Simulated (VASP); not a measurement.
Crystal: MnSe.

```
Mn Se
1.0
     0.00000    2.72000    2.72000
     2.72000    0.00000    2.72000
     2.72000    2.72000    0.00000
Mn Se
1 1
Direct
  0.00000 0.00000 0.00000
  0.50000 0.50000 0.50000
```

Base run:

```yaml
Program: VASP 6.6.1
Functional: PBEsol
Potentials_or_basis: VASP PAW PBE potentials, release 64 (Mn_pv, Se)
Cutoff: 500 eV
k_mesh: 11 × 11 × 11
Occupations: fermi-dirac, width 0.1 eV
Spin: collinear spin, ferromagnetic start
Starting_moments: "[5.2, 0.0] μB"
```

Its results: pressure -5.3 GPa; net moment 4.67 μB per cell; site moments Mn +4.22; Se +0.09 μB.

Question: The run is repeated on the same cell with these changes: functional from PBEsol to LDA; potentials or basis from VASP PAW PBE potentials, release 64 (Mn_pv, Se) to VASP PAW LDA potentials, release 64 (Mn_pv, Se). What comes out?

Answer: Pressure -9.8 GPa; net moment 4.47 μB per cell; site moments Mn +4.05; Se +0.08 μB.

Caveats: the cell stands under tension; a cell with one magnetic atom can't hold antiferromagnetic order, which such compounds often take; the PAW data sets were made with another functional, which shifts forces and pressure a little (at least some runs).

Wall time of the runs with 2 atoms in the input: LDA single point, 74 s; PBEsol single point, 86 s. They ran on one MPI rank of Intel Xeon Platinum 8259CL (Skylake/Cascade Lake). Launch command: `mpirun -np 1 vasp_std > vasp.out`. The times give a sense of scale, and aren't a controlled comparison. The hosts were shared, so the times are rough.
